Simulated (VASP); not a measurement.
Input of a VASP 6.6.1 run:

File POSCAR:

```
LiBe16
1.0
   -2.2900000000     -3.9663960000      0.0000000000
    3.4350000000     -1.9831980000      0.0000000000
    0.0000000000      0.0000000000      7.1768600000
Be Li
16 1
Direct
    0.7551895089      0.4995685518     -0.0130200394
    0.4887181690      0.3441422437      0.2252128368
    0.7121939626      0.3043930639      0.4581778104
    0.5075765509      0.3749567108      0.7302441458
    0.4952082913      0.0038890792      0.0090259529
    0.2515335291      0.8372156569      0.2504593931
    0.4880945854     -0.0707954583      0.5211446231
    0.2475400800      0.8357632556      0.7635662393
    0.2564859047      0.5089085071     -0.0034908024
    0.0053476605      0.3587982948      0.2414717578
    0.2911712988      0.4949235151      0.4805448344
    0.0293993531      0.3229221306      0.7587280510
    0.0067598001      0.0052879017      0.0115911415
    0.7515974564      0.8673485226      0.2677190303
    0.0709566607      0.0705440329      0.4968307867
    0.7425952802      0.9164425594      0.7817992827
   -0.1092594229      0.6671321460      0.5622786288
```

File INCAR.step1:

```
PREC = Accurate
ENCUT = 520
ISMEAR = 0
SIGMA = 0.05
LREAL = Auto
LASPH = True
NELM = 80
NBANDS = 32
GGA = PE
ALGO = Normal
EDIFF = 1E-4
LWAVE = True
LCHARG = False
```

The input INCAR.step2:

```
PREC = Accurate
ENCUT = 520
EDIFF = 1E-7
ISMEAR = 0
SIGMA = 0.05
LREAL = Auto
LASPH = True
NELM = 80
ALGO = Normal
ISIF = 2
LWAVE = False
LCHARG = False
METAGGA = R2SCAN
LMIXTAU = True
IVDW = 12
VDW_S6 = 1.0
VDW_S8 = 0.78981345
VDW_A1 = 0.49484001
VDW_A2 = 5.73083694
NBANDS = 32
ISTART = 1
```

KPOINTS

```
Automatic mesh
0
Gamma
  5 6 4
```

Potentials or basis: VASP PAW PBE potentials, release 64 (Be, Li_sv).

Command:

```console
$ cat potpaw_PBE.64/Be/POTCAR potpaw_PBE.64/Li_sv/POTCAR > POTCAR
$ cp INCAR.step1 INCAR
$ mpirun -np 1 vasp_std > vasp.out
$ cp INCAR.step2 INCAR
$ mpirun -np 1 vasp_std > vasp.out
```

**Question.** Estimate the band gap on the k mesh.

**Answer.** Zero (an odd number of electrons rules out a gap without spin polarisation).

**Question.** Estimate the dispersion energy per atom.

**Answer.** -0.174 eV.

Forces on the atoms (eV/Å):
```
Be   0.060 -0.046  0.087
Be   0.022 -0.009 -0.003
Be  -0.252  0.255 -0.002
Be  -0.062 -0.014  0.069
Be   0.006 -0.037 -0.047
Be   0.030 -0.004  0.031
Be  -0.024  0.138  0.040
Be   0.066  0.099  0.019
Be   0.024 -0.020  0.032
Be   0.063 -0.033  0.069
Be  -0.092 -0.123  0.011
Be   0.163  0.033  0.069
Be   0.063 -0.041  0.055
Be   0.046 -0.022  0.036
Be   0.082 -0.220  0.058
Be  -0.231  0.065 -0.009
Li   0.038 -0.019 -0.515
```

Caveat: the PAW data sets were made with another functional, which shifts forces and pressure a little.

Timing: the r2SCAN+D3(BJ) single point behind this (17 atoms in its input) took 12 min of wall time on one MPI rank of Intel Xeon 6975P-C (Granite Rapids). The host was shared, so the time is rough.
